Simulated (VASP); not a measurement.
# AlAs (F-43m) in VASP: vibrations by perturbation theory with LDA

Aim: the vibrations by perturbation theory of AlAs with LDA.

Everything below comes from runs of VASP 6.6.1. Logs are shortened: lines on timing, memory, paths and dates and some standing lists are left out, and cuts for length are marked.

### 1 The cell of the first run

It takes space group F-43m (No. 216, cubic). The conventional cell has a = 5.681 Å, b = 5.681 Å, c = 5.681 Å, α = 90.00°, β = 90.00°, γ = 90.00°. Al (site symmetry -43m) has 4 As at 2.46 Å within 3.2 Å. Within 3.2 Å of As (site symmetry -43m) lie 4 Al at 2.46 Å.

### 2 Vibrations by perturbation theory, LDA

File INCAR:

```
SYSTEM = AlAs
  PREC = Accurate
  ENCUT = 500
  EDIFF = 1E-8
  ISMEAR = 0
  SIGMA = 0.01
  LREAL = .False.
  LASPH = .True.
  NELM = 120
  ALGO = Normal
  ISIF = 2
  LWAVE = .False.
  LCHARG = .True.
  GGA = CA
  IBRION = 8
  NSW = 1
  GGA_COMPAT = .False.
```

File KPOINTS:

```
regular mesh
0
Gamma
  8 8 8
  0 0 0
```

File POSCAR:

```
AlAs
1.0
    2.8406623258      2.8406623258      0.0000000000
   -2.8406623258      2.8406623258      0.0000000000
    0.0000000000      2.8406623258      2.8406623258
Al As
1 1
Direct
    0.0000000000      0.0000000000      0.0000000000
    0.7500000000      0.2500000000      0.5000000000
```

Potentials or basis: VASP PAW LDA potentials, release 64 (Al, As).

The run is started by

```sh
$ cat potpaw_LDA.64/Al/POTCAR potpaw_LDA.64/As/POTCAR > POTCAR
$ mpirun -np 1 vasp_std > vasp.out
```

OUTCAR:

```text
SYSTEM = AlAs
   PREC = Accurate
   ENCUT = 500
   EDIFF = 1E-8
   ISMEAR = 0
   LREAL = .False.
   LASPH = .True.
   NELM = 120
   ISIF = 2
   GGA = CA
   IBRION = 8
   NSW = 1

 ion  position               nearest neighbor table
   1  0.000  0.000  0.000-   2 2.46   2 2.46   2 2.46   2 2.46
   2  0.750  0.250  0.500-   1 2.46   1 2.46   1 2.46   1 2.46

  LATTYP: Found a face centered cubic cell.
 ALAT       =     5.6813246516

  Lattice vectors:

 A1 = (   0.0000000000,   2.8406623258,   2.8406623258)
 A2 = (   2.8406623258,   0.0000000000,   2.8406623258)
 A3 = (   2.8406623258,   2.8406623258,   0.0000000000)

Analysis of symmetry for initial positions (statically):
=====================================================================
 Subroutine PRICEL returns:
 Original cell was already a primitive cell.

 Routine SETGRP: Setting up the symmetry group for a
 face centered cubic supercell.

 Subroutine GETGRP returns: Found 24 space group operations
 (whereof 24 operations were pure point group operations)
 out of a pool of 48 trial point group operations.

The static configuration has the point symmetry T_d .

Analysis of symmetry for dynamics (positions and initial velocities):
=====================================================================
 Subroutine PRICEL returns:
 Original cell was already a primitive cell.

 Routine SETGRP: Setting up the symmetry group for a
 face centered cubic supercell.

 Subroutine GETGRP returns: Found 24 space group operations
 (whereof 24 operations were pure point group operations)
 out of a pool of 48 trial point group operations.

The dynamic configuration has the point symmetry T_d .

 Subroutine INISYM returns: Found 24 space group operations
 (whereof 24 operations are pure point group operations),
 and found     1 'primitive' translations

----------------------------------------------------------------------------------------

                                     Primitive cell

  volume of cell :      45.8447

  direct lattice vectors                    reciprocal lattice vectors
     2.840662326  2.840662326  0.000000000     0.176015289  0.176015289 -0.176015289
    -2.840662326  2.840662326  0.000000000    -0.176015289  0.176015289 -0.176015289
     0.000000000  2.840662326  2.840662326     0.000000000  0.000000000  0.352030578

  length of vectors
     4.017303187  4.017303187  4.017303187     0.304867423  0.304867423  0.352030578

  position of ions in fractional coordinates (direct lattice)
     0.000000000  0.000000000  0.000000000
     0.750000000  0.250000000  0.500000000

  ion indices of the primitive-cell ions
   primitive index   ion index
                 1           1
                 2           2

----------------------------------------------------------------------------------------

 KPOINTS: regular mesh

Automatic generation of k-mesh.
 Grid dimensions read from file:
 generate k-points for:    8    8    8

 Generating k-lattice:

  Cartesian coordinates                     Fractional coordinates (reciprocal lattice)
     0.022001911  0.022001911 -0.022001911     0.125000000  0.000000000  0.000000000
    -0.022001911  0.022001911 -0.022001911     0.000000000  0.125000000  0.000000000
     0.000000000  0.000000000  0.044003822     0.000000000  0.000000000  0.125000000

  Length of vectors
     0.038108428  0.038108428  0.044003822

  Shift w.r.t. Gamma in fractional coordinates (k-lattice)
     0.000000000  0.000000000  0.000000000

 Subroutine IBZKPT returns following result:
 ===========================================

 Found     29 irreducible k-points:

 Following reciprocal coordinates:
            Coordinates               Weight
  0.000000  0.000000  0.000000      1.000000
  0.125000  0.000000  0.000000      8.000000
  0.250000  0.000000  0.000000      8.000000
  0.375000  0.000000  0.000000      8.000000
  0.500000  0.000000  0.000000      4.000000
  0.125000  0.125000  0.000000     12.000000
[... 16 lines left out ...]
  0.375000  0.250000  0.125000     48.000000
  0.500000  0.250000  0.125000     24.000000
 [... further k-points ...]
   k-points           NKPTS =     29   k-points in BZ     NKDIM =     29   number of bands    NBANDS=      8
   number of dos      NEDOS =    301   number of ions     NIONS =      2
   total plane-waves  NPLWV =  27000
   dimension x,y,z NGX =    30 NGY =   30 NGZ =   30
   dimension x,y,z NGXF=    60 NGYF=   60 NGZF=   60
   ions per type =               1   1
   NGX,Y,Z   is equivalent  to a cutoff of  12.41, 12.41, 12.41 a.u.
   NGXF,Y,Z  is equivalent  to a cutoff of  24.83, 24.83, 24.83 a.u.
 SYSTEM =  AlAs
   PREC   = accura    normal or accurate (medium, high low for compatibility)
   ISTART =      0    job   : 0-new  1-cont  2-samecut
   ICHARG =      2    charge: 1-file 2-atom 10-const
   ISPIN  =      1    spin polarized calculation?
   LNONCOLLINEAR =      F non collinear calculations
   LSORBIT =      F    spin-orbit coupling
   LASPH  =      T    aspherical Exc in radial PAW
   ENCUT  =  500.0 eV  36.75 Ry    6.06 a.u.   7.32  7.32  7.32*2*pi/ulx,y,z
   NELM   =    120;   NELMIN=  2; NELMDL= -5     # of ELM steps
   EDIFF  = 0.1E-07   stopping-criterion for ELM
   LREAL  =      F    real-space projection
   EDIFFG = 0.1E-06   stopping-criterion for IOM
   NSW    =      1    number of steps for IOM
   IBRION =      8    ionic relax: 0-MD 1-quasi-New 2-CG
   NFREE  =      0    steps in history (QN), initial steepest desc. (CG)
   ISIF   =      2    stress and relaxation
   ISYM   =      2    0-nonsym 1-usesym 2-fastsym
   POTIM  = 0.5000    time-step for ionic-motion
   TEBEG  =    0.0;   TEEND  =   0.0 temperature during run
   PSTRESS=    0.0 pullay stress
   NELECT =       8.0000    total number of electrons
   NUPDOWN=      -1.0000    fix difference up-down
   EMIN   =  10.00;   EMAX   =-10.00  energy-range for DOS
   EFERMI =   0.00;   METHOD = LEGACY
   ISMEAR =     0;   SIGMA  =   0.01  broadening in eV -4-tet -1-fermi 0-gaus
   EFERMI_NEDOS =   21; number of points for ismear=-14 and -15
   IALGO  =     38    algorithm
   IMIX   =      4    mixing-type and parameters
     AMIX     =   0.40;   BMIX     =  1.00
     AMIX_MAG =   1.60;   BMIX_MAG =  1.00
  volume/ion in A,a.u.               =      22.92       154.69
  Fermi-wavevector in a.u.,A,eV,Ry     =   0.914833  1.728784 11.386983  0.836920
  Thomas-Fermi vector in A             =   2.039505
   LORBIT       =      0    0 simple, 1 ext, 2 COOP (PROOUT), +10 PAW based schemes
   GGA     = CA    functional components
   LHFCALC =     F    Hartree Fock is set to
   AEXX    =    0.0000 exact exchange contribution
   IVDW    =     0    specifies the selected vdW correction
   LEPSILON=     F    determine dielectric tensor
   LRPA    =     F    only Hartree local field effects (RPA)
 non-spin polarized calculation
 Gauss-broadening in eV      SIGMA  =   0.01
  energy-cutoff  :      500.00
  volume of cell :       45.84
 maximum number of plane-waves:      1211
 NGX is ok and might be reduce to    30

--------------------------------------- Ionic step        1  -------------------------------------------

 number of electron       7.9999999 magnetization

 Free energy of the ion-electron system (eV)
  ---------------------------------------------------
  ext. energy  EPLUGINS =         0.00000000
  ---------------------------------------------------
  free energy    TOTEN  =       -10.50865241 eV

  energy without entropy =      -10.50865241  energy(sigma->0) =      -10.50865241

 E-fermi :   3.7368     XC(G=0):  -9.2378

 val. band max:        3.6892160580   @ k =   0.0000   0.0000   0.0000
 cond. band min:       5.0455237654   @ k =   0.5000   0.5000   0.0000
 fundamental gap:      1.3563077074
 Fermi energy:         3.7368084676

 k-point     1 :       0.0000    0.0000    0.0000
  band No.  band energies     occupation
      1      -8.1450      2.00000
      2       3.6892      2.00000
      3       3.6892      2.00000
      4       3.6892      2.00000
      5       5.4871      0.00000
      6       7.9165      0.00000
      7       7.9165      0.00000
      8       7.9165      0.00000
[... 243 lines left out ...]
 k-point    24 :       0.5000    0.2500    0.1250
  band No.  band energies     occupation
      1      -6.4992      2.00000
      2      -1.5527      2.00000
      3       1.0040      2.00000
      4       2.1593      2.00000
      5       7.2487      0.00000
      6       7.8373      0.00000
      7      10.2612      0.00000
      8      11.2028      0.00000

 [... further k-points ...]
[... 5 lines left out ...]
  --------------------------------------------------------------------------------------
  -------------------------------------------------------------------------------------
  Total       -0.4767603     -0.4767603     -0.4767603      0.0000000     -0.0000000      0.0000000
  in kB      -16.6617981    -16.6617981    -16.6617981      0.0000000     -0.0000000      0.0000000
  external PRESSURE =     -16.6617981 kB  Pullay stress =       0.0000000 kB

 VOLUME and BASIS-vectors are now :
 -----------------------------------------------------------------------------
  energy-cutoff  :      500.00
  volume of cell :       45.84
      direct lattice vectors                 reciprocal lattice vectors
     2.840662326  2.840662326  0.000000000     0.176015289  0.176015289 -0.176015289
    -2.840662326  2.840662326  0.000000000    -0.176015289  0.176015289 -0.176015289
     0.000000000  2.840662326  2.840662326     0.000000000  0.000000000  0.352030578

 POSITION                                       TOTAL-FORCE (eV/Angst)
 -----------------------------------------------------------------------------------
      0.00000      0.00000      0.00000         0.000000     -0.000000      0.000000
      1.42033      4.26099      1.42033        -0.000000      0.000000      0.000000
 -----------------------------------------------------------------------------------
    total drift:                                0.000000      0.000000      0.000000

  FREE ENERGIE OF THE ION-ELECTRON SYSTEM (eV)
  ---------------------------------------------------
  free  energy   TOTEN  =       -10.5086524058 eV

  energy  without entropy=      -10.5086524058  energy(sigma->0) =      -10.50865241

[... ionic steps 2 to 3 ...]

--------------------------------------- Ionic step        4  -------------------------------------------

------------------------ aborting loop because EDIFF is reached ----------------------------------------

[... ionic steps 5 to 6 ...]

--------------------------------------- Ionic step        7  -------------------------------------------

 Free energy of the ion-electron system (eV)
  ---------------------------------------------------
  ---------------------------------------------------
  free energy    TOTEN  =        -0.04655409 eV

  energy without entropy =       -0.04655409

------------------------ aborting loop because EDIFF is reached ----------------------------------------

 INTERNAL STRAIN TENSOR  FOR ION    2  DIRECTION 1   (eV/Angst):
 -----------------------------------------------------------------------------
     0.01711  0.00000  0.00000
     0.00000 -0.01232  7.08732
     0.00000  7.08732 -0.01232

 INTERNAL STRAIN TENSOR FOR ION    2 for displacements in x,y,z  (eV/Angst):
          X           Y           Z          XY          YZ          ZX
  --------------------------------------------------------------------------------
  x    -0.00000    -0.00000    -0.00000     0.00000     7.08732     0.00000
  y    -0.00000    -0.00000    -0.00000     0.00000     0.00000     7.08732
  z    -0.00000    -0.00000    -0.00000     7.08732     0.00000     0.00000

 SECOND DERIVATIVES (NOT SYMMETRIZED)
 ------------------------------------
               1X          1Y          1Z          2X          2Y          2Z
  1X    -8.909139   -0.000000    0.000000    8.909139    0.000000   -0.000000
  1Y     0.000000   -8.909139   -0.000000   -0.000000    8.909139    0.000000
  1Z     0.000000   -0.000000   -8.909139   -0.000000    0.000000    8.909139
  2X     8.905693   -0.000000    0.000000   -8.905693    0.000000   -0.000000
  2Y     0.000000    8.905693   -0.000000   -0.000000   -8.905693    0.000000
  2Z     0.000000   -0.000000    8.905693   -0.000000    0.000000   -8.905693

 Eigenvectors and eigenvalues of the dynamical matrix
 ----------------------------------------------------

   1 f  =   10.476257 THz    65.824264 2PiTHz  349.450320 cm-1    43.326298 meV
             X         Y         Z           dx          dy          dz
      0.000000  0.000000  0.000000     0.000000    0.000000   -0.857499
      1.420331  4.260993  1.420331     0.000000    0.000000    0.514486
[... 21 lines left out ...]
   6 f/i=    0.000894 THz     0.005618 2PiTHz    0.029826 cm-1     0.003698 meV
             X         Y         Z           dx          dy          dz
      0.000000  0.000000  0.000000    -0.150756   -0.356655   -0.338772
      1.420331  4.260993  1.420331    -0.251266   -0.594440   -0.564634

--------------------------------------------------------------------------------------------------------

 ELASTIC MODULI CONTR FROM IONIC RELAXATION (kBar)
 Direction    XX          YY          ZZ          XY          YZ          ZX
 --------------------------------------------------------------------------------
 XX          -0.0000     -0.0000     -0.0000      0.0000      0.0000      0.0000
 YY          -0.0000     -0.0000     -0.0000      0.0000      0.0000      0.0000
 ZZ          -0.0000     -0.0000     -0.0000      0.0000      0.0000      0.0000
 XY           0.0000      0.0000      0.0000   -194.8325     -0.0000      0.0000
 YZ           0.0000      0.0000      0.0000     -0.0000   -194.8325      0.0000
 ZX           0.0000      0.0000      0.0000      0.0000      0.0000   -194.8325
 --------------------------------------------------------------------------------
```

It took 69 s on 1 thread of AMD EPYC 7R13 (Zen 3), shared host; peak memory 0.2 GiB.

What came out:

```yaml
Highest_phonon_frequency_at_Γ_LO-TO_splitting_left_out: 349 cm⁻¹
```

Phonon frequencies in cm⁻¹ (negative: imaginary):
```
              q point        frequencies
(0.000, 0.000, 0.000)  0 0 0 349 349 349
```

Caveat: the cell stands under pressure or tension, which shifts response properties.
